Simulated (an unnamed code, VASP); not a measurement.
HgTe in VASP and in the unnamed code

The input INCAR:

```
  ALGO = Normal
  EDIFF = 1E-7
  ENCUT = 520
  GGA = PS
  ISIF = 2
  ISMEAR = 0
  LASPH = True
  LCHARG = True
  LELF = True
  LREAL = False
  LVHAR = True
  LWAVE = False
  NBANDS = 36
  NELM = 100
  PREC = Accurate
  SIGMA = 0.02
```

The input KPOINTS:

```
k-points
0
Gamma
  6 6 4
```

The input POSCAR:

```
HgTe
1.0
    4.6554375016      0.0000000000      0.0000000000
   -2.3277187508      4.0317271421      0.0000000000
    0.0000000000      0.0000000000     10.4231886400
Hg Te
3 3
Direct
    0.3161415300      0.3161415300      0.0000000000
    0.0000000000      0.6838584700      0.6666666700
    0.6838584700      0.0000000000      0.3333333300
    0.4855709500      0.4855709500      0.5000000000
    0.0000000000      0.5144290500      0.1666666700
    0.5144290500      0.0000000000      0.8333333300
```

Input for the unnamed code:

```yaml
crystal:
  lattice:
    - [4.6554375016, 0.0, 0.0]
    - [-2.3277187508, 4.0317271421, 0.0]
    - [0.0, 0.0, 10.42318864]
  atoms:
    - { symbol: Hg, position: [0.31614153, 0.31614153, 0.0] }
    - { symbol: Hg, position: [0.0, 0.68385847, 0.66666667] }
    - { symbol: Hg, position: [0.68385847, 0.0, 0.33333333] }
    - { symbol: Te, position: [0.48557095, 0.48557095, 0.5] }
    - { symbol: Te, position: [0.0, 0.51442905, 0.16666667] }
    - { symbol: Te, position: [0.51442905, 0.0, 0.83333333] }
basis:
  ecutwfc: 420
kpoints:
  mp_grid: { grid: [6, 6, 4] }
hamiltonian:
  xc: pbesol
scf:
  occupations: { method: gaussian, width: 0.02 }
output:
  forces: true
  stress: true
  eigenvalues: true
  populations: true
  write_density: true
  write_potential: true
  elf: true
  volumetric_format: npy
```

Alike in both runs: task single point; functional PBEsol; k mesh 6 × 6 × 4; occupations gaussian, width 0.02 eV; no spin polarisation.

```csv
,VASP,unnamed code
version,VASP 6.6.1,unnamed code
potentials or method,"VASP PAW PBE potentials, release 64 (Hg, Te)","scalar-relativistic, plane waves, PAW"
plane-wave cutoff (eV),520,420
valence electrons in the cell,54,108
```

```csv
,VASP,unnamed code,unnamed code less VASP
gap on the k mesh at the Fermi level (eV),0.59,0.61,+0.015
least direct gap on the mesh (eV),0.77,0.78,+0.011
pressure (GPa),-1.5,-1.7,-0.16
"traceless stress, the component that is largest in VASP (GPa)",-0.21,-0.23,-0.023
rms of the force components (eV/Å),0.020,0.014,-0.0058
```

VASP's potentials were made for PBE, not for PBEsol. Atom by atom the forces differ by 0.017 eV/Å (rms over components). VASP's potentials hold 54 valence electrons a cell and the unnamed code's 108, so a difference there can come from the potentials and not from the codes.

Neither program's run includes spin-orbit coupling.

Run times:

|  | VASP | unnamed code |
| --- | --- | --- |
| wall time | not given | 14 s |
| run on | 1 core | 1 thread |
| processor | AMD EPYC 7R13 (Zen 3) | Intel Xeon 6975P-C (Granite Rapids) |
| launch command | `mpirun -np 1 vasp_std > vasp.out` | `dft run input.yaml --threads 1 --pin off --max-ram 2560MiB --backend cpu --events-out ev --progress --plain --runs-dir out` |

Each time is that of a single run on a host shared with other jobs, which can slow it. A time includes anything else that the run computed. The unnamed code was a development build. These times show the scale of the cost.
